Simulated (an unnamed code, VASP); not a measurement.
## InP in VASP and in the unnamed code

```
In P
1.0
     5.54032    0.00000    0.00000
     0.00000   -5.54032    0.00000
     0.00000    0.00000   -5.54032
In P
4 4
Cartesian
  0.0000 -5.5403 -5.5403
  2.7702 -2.7702 -5.5403
  2.7702 -5.5403 -2.7702
  0.0000 -2.7702 -2.7702
  2.7702 0.0000 0.0000
  0.0000 -2.7702 0.0000
  0.0000 0.0000 -2.7702
  2.7702 -2.7702 -2.7702
```

Alike in both runs: task single point; functional PBE; k mesh 12 × 12 × 12; occupations gaussian, width 0.15 eV; no spin polarisation.

|  | VASP | unnamed code |
| --- | --- | --- |
| version | VASP 6.6.1 | unnamed code |
| potentials or method | VASP PAW PBE potentials, release 64 (In_d, P) | scalar-relativistic, plane waves, PAW |
| plane-wave cutoff (eV) | 520 | 420 |
| valence electrons in the cell | 72 | 72 |

```csv
,VASP,unnamed code,unnamed code less VASP
gap on the k mesh at the Fermi level (eV),none,none,-
pressure (GPa),-0.1,0.0,+0.03
```

A gap of «none» marks a metal or a gap that the smearing closes.

How long it took:

|  | VASP | unnamed code |
| --- | --- | --- |
| wall time | not given | 84 s |
| run on | 1 core | 2 threads |
| processor | AMD EPYC 7R13 | Intel Xeon at 2.5 GHz (Skylake/Cascade Lake) |
| launch command | `mpirun -np 1 vasp_std > vasp.out` | `dft run input.yaml --threads 2 --pin off --max-ram 5120MiB --backend cpu --events-out ev --progress --plain --runs-dir out` |

Each run was timed once on a host shared with other jobs, which can slow it. A time includes anything else that the run computed. The unnamed code was a development build.
